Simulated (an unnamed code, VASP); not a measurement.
# Lu5N: VASP beside the unnamed code

```
Lu N
1.0
     5.44752    0.00000    0.00000
    -2.72376    4.71769    0.00000
     0.00000    0.00000    5.82908
Lu N
5 1
Cartesian
  0.0000 3.1451 4.3976
  2.7238 1.5726 4.3976
  2.7238 1.5726 1.4315
  0.0000 3.1451 1.4315
  0.0000 0.0000 0.0000
  0.0000 0.0000 2.9145
```

Alike in both runs: task relaxation of cell and atoms; functional PBE; k mesh 6 × 6 × 4; occupations gaussian, width 0.1 eV; no spin polarisation.

|  | VASP | unnamed code |
| --- | --- | --- |
| version | VASP 6.6.1 | unnamed code |
| potentials or method | VASP PAW PBE potentials, release 64 (Lu, N) | scalar-relativistic, plane waves, PAW |
| plane-wave cutoff (eV) | 600 | 420 |
| valence electrons in the cell | 130 | 130 |

```tsv
	VASP	unnamed code	unnamed code less VASP
gap on the k mesh at the Fermi level, each at its own relaxed structure (eV)	none	none	-
relaxed volume (Å³/atom)	25.32	25.15	-0.177
relaxed length of the cell vector where the two differ most in proportion (Å)	5.859	5.843	-0.0160
```

A gap of «none» marks a metal or a gap that the smearing closes.

Spin-orbit coupling is off throughout.

How long it took:

- unnamed code: 74 s of wall time on 1 thread of an Arm Neoverse V2, started by `dft run input.yaml --threads 1 --pin off --max-ram 2560MiB --backend cpu --events-out ev --progress --plain --runs-dir out`.

Each time is that of a single run on a shared host, so it is rough. The unnamed code's time covers its whole relaxation, of 4 steps. The unnamed code was a development build. These times show the scale of the cost.
